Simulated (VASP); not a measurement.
## ZrTi2B3: single point with PBE

The system is ZrTi2B3.

```
Zr Ti B
1.0
     4.94193    0.00000    0.00000
    -2.47097    4.27984    0.00000
     0.00000    0.00000    4.44591
Zr Ti B
1 2 3
Cartesian
  0.0000 0.0000 2.2230
  0.0000 2.8532 0.6405
  2.4710 1.4266 3.8054
  0.9702 0.0000 0.0000
  -0.4851 0.8402 0.0000
  1.9859 3.4396 0.0000
```

The cell was generated, and may not be a known phase.

- Program: VASP 6.6.1
- Task: single point
- Functional: PBE
- Potentials or basis: VASP PAW PBE potentials, release 64 (Zr_sv, Ti_sv, B)
- Cutoff: 500 eV
- k mesh: 5 × 5 × 3
- Occupations: gaussian, width 0.2 eV
- Spin: no spin polarisation

```json
{
  "Pressure": "-0.4 GPa",
  "Largest force": "0.031 eV/Å",
  "Band gap on the k mesh": "zero (an odd number of electrons rules out a gap without spin polarisation)"
}
```

Forces in eV/Å, atoms in the order of the input:
```
Zr   0.000  0.000  0.000
Ti   0.000  0.000 -0.031
Ti   0.000  0.000  0.031
B   -0.012  0.000  0.000
B    0.006 -0.011  0.000
B    0.006  0.011  0.000
```

Levels at points of the mesh, in eV from the Fermi level:
```
           k point  band 20  band 21  band 22  band 23  band 24  band 25
(0.00, 0.00, 0.00)    -1.37    -1.37    -0.45     0.25     0.25     1.18
```

It took 47 s on 1 thread of Intel Xeon 8481C, on a shared host, peak memory 0.2 GiB.

Caveat: the k points lie up to 0.47 Å⁻¹ apart, too coarse for converged energies and pressures of a metal; an odd number of electrons without spin polarisation forces a metal; a magnetic or distorted state may lie lower.
